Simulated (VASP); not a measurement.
Here is a VASP 6.6.1 calculation.

File POSCAR:

```
Li8Nb8HO23
1.0
    2.5949501352      1.4981951591      4.6722232478
   -5.1899002704      2.9963903182      9.3444464955
    0.0000000000     -5.9927806363      9.3444464955
Li Nb O H
8 8 23 1
Direct
    0.7307652768      0.3460464292      0.3585433062
    0.2095798297      0.1199868170      0.1088665983
    0.7259386955      0.3559614825      0.8607984902
    0.2175385185      0.1139874830      0.6132382293
    0.7295660075      0.8625986965      0.3663864494
    0.2181622870      0.6090000933      0.1128986730
    0.7216490931      0.8568666841      0.8607161836
    0.2069934540      0.6116053994      0.6158586334
    0.9926060338      0.5025246058      0.5043958855
    0.5017716758      0.2510851126      0.2517314663
    0.9950873838      0.5062024594      1.0034298379
    0.5057521333      0.2503644001      0.7560445347
    0.9961255822      1.0041027058      0.5051890672
    0.5051644210      0.7673135911      0.2480632698
    1.0097186885      1.0001610584      1.0038921297
    0.5035327433      0.7493946448      0.7535818517
    0.2885359177      0.3256809554      0.4408423751
    0.6396343481      0.4442559561      0.1377797875
    0.8919640255      0.1397797501      0.3199188754
    0.3947643616      0.0691776058      0.3894700437
    0.7772907029      0.1952867634      0.0711474505
    0.1408781915      0.3851751123      0.1957594608
    0.2728408743      0.3230795387      0.9410909364
    0.6334712358      0.4505157270      0.6349689293
    0.8882618292      0.1473595655      0.8164185929
    0.3905726234      0.0699887094      0.8851870206
    0.7846660595      0.1913046236      0.5707712635
    0.1541856233      0.3926501630      0.6856316917
    0.2732699761      0.8211713565      0.4426265706
    0.6337891869      0.9509246247      0.1315999731
    0.8865547220      0.6353198992      0.3206014781
    0.7718259499      0.6873820783      0.0762839992
    0.1339520312      0.8885737813      0.1919157016
    0.2723160025      0.8218778234      0.9400531203
    0.6396797847      0.9447726953      0.6370770126
    0.8860209424      0.6413896266      0.8195110431
    0.3927818591      0.5681495179      0.8881597341
    0.7890426992      0.6933599121      0.5675993053
    0.1444143616      0.8835273739      0.6936033853
    0.3841045934      0.5743822089      0.3848404785
```

INCAR.step1

```
ALGO     = Normal         # electronic algorithm
EDIFF    = 1E-4           # SCF threshold, eV
ENCUT    = 520            # plane-wave cutoff, eV
GGA      = PE             # functional
ISMEAR   = -1             # smearing method
ISPIN    = 2              # spin polarisation
LASPH    = True           # aspherical terms in the spheres
LCHARG   = False          # write CHGCAR
LMAXMIX  = 4              # l up to which the mixer works
LREAL    = Auto         
LWAVE    = True           # write WAVECAR
MAGMOM   = 0 0 0 0 0 0 0 0 0.1 0.05 0.11 0.1 0.08 0.39 0.18 0.08 -0.01 0 0 0 -0.01 0 -0.01 -0.01 0.02 -0.01 -0.01 0 -0.02 -0.01 -0.02 -0.02 -0.01 -0.01 0 0 0 0 0 0 # initial moments
NBANDS   = 164            # bands
NELECT   = 268.0        
NELM     = 150            # most SCF steps
NUPDOWN  = 2.0            # fixed moment
PREC     = Accurate       # precision mode
SIGMA    = 0.01           # smearing width, eV
```

The input INCAR.step2:

```
ALGO     = Normal         # electronic algorithm
EDIFF    = 1E-6           # SCF threshold, eV
ENCUT    = 520            # plane-wave cutoff, eV
ISIF     = 2              # what is computed and relaxed
ISMEAR   = -1             # smearing method
ISPIN    = 2              # spin polarisation
ISTART   = 1            
LASPH    = True           # aspherical terms in the spheres
LCHARG   = False          # write CHGCAR
LMAXMIX  = 4              # l up to which the mixer works
LMIXTAU  = True         
LORBIT   = 11             # projections on sites
LREAL    = Auto         
LWAVE    = False          # write WAVECAR
MAGMOM   = 0 0 0 0 0 0 0 0 0.1 0.05 0.11 0.1 0.08 0.39 0.18 0.08 -0.01 0 0 0 -0.01 0 -0.01 -0.01 0.02 -0.01 -0.01 0 -0.02 -0.01 -0.02 -0.02 -0.01 -0.01 0 0 0 0 0 0 # initial moments
METAGGA  = R2SCAN         # meta-GGA
NBANDS   = 164            # bands
NELECT   = 268.0        
NELM     = 150            # most SCF steps
NUPDOWN  = 2.0            # fixed moment
PREC     = Accurate       # precision mode
SIGMA    = 0.01           # smearing width, eV
```

KPOINTS

```
Automatic mesh
0
Gamma
  1 1 1
  0.25 0.25 0.25
```

Potentials or basis: VASP PAW PBE potentials, release 64 (Li_sv, Nb_sv, O, H).

Launch:

```sh
$ cat potpaw_PBE.64/Li_sv/POTCAR potpaw_PBE.64/Nb_sv/POTCAR potpaw_PBE.64/O/POTCAR potpaw_PBE.64/H/POTCAR > POTCAR
$ cp INCAR.step1 INCAR
$ mpirun -np 1 vasp_std > vasp.out
$ cp INCAR.step2 INCAR
$ mpirun -np 1 vasp_std > vasp.out
```

Estimate the largest force.

0.276 eV/Å.

Forces on the atoms (eV/Å):
```
Li  -0.004  0.004 -0.009
Li   0.060 -0.002  0.002
Li   0.008  0.036 -0.029
Li  -0.028  0.025 -0.035
Li   0.019  0.019 -0.060
Li  -0.035 -0.002 -0.042
Li  -0.036 -0.024 -0.015
Li   0.036 -0.014 -0.010
Nb  -0.109  0.089 -0.144
Nb  -0.028  0.036 -0.101
Nb  -0.068 -0.003 -0.025
Nb  -0.007 -0.060 -0.072
Nb   0.070  0.012 -0.136
Nb   0.073  0.019 -0.092
Nb   0.056 -0.208 -0.048
Nb  -0.005 -0.031 -0.059
O   -0.029  0.030 -0.002
O    0.081  0.022  0.004
O   -0.019 -0.118  0.053
O   -0.105  0.055  0.045
O   -0.036 -0.103  0.074
O    0.124  0.035  0.046
O    0.002  0.065  0.011
O    0.087  0.034  0.042
O   -0.079 -0.051 -0.039
O   -0.082  0.102  0.073
O    0.030 -0.079  0.031
O    0.086 -0.020  0.044
O   -0.126 -0.005  0.118
O    0.033  0.167  0.139
O    0.146 -0.178  0.151
O    0.080  0.012  0.011
O   -0.169  0.137 -0.105
O   -0.019  0.064  0.040
O    0.073  0.073  0.047
O   -0.033 -0.090  0.000
O   -0.084  0.058  0.032
O    0.012 -0.116  0.045
O    0.047  0.042  0.032
H   -0.022 -0.032 -0.020
```

Caveat: the k points lie up to 1.14 Å⁻¹ apart, too coarse for converged energies, forces and pressures; the cell carries a net charge on a neutralising background, which shifts energy and pressure; the moment is held away from its start; the PAW data sets were made with another functional, which shifts forces and pressure a little; the total moment is fixed, so each spin has its own Fermi level and the state may be an excited one.

Time and hardware: the r2SCAN single point behind this (40 atoms in its input) needed 62 min (wall time) on one MPI rank of Intel Xeon 8259CL. The host was shared with other jobs, which can slow a run.
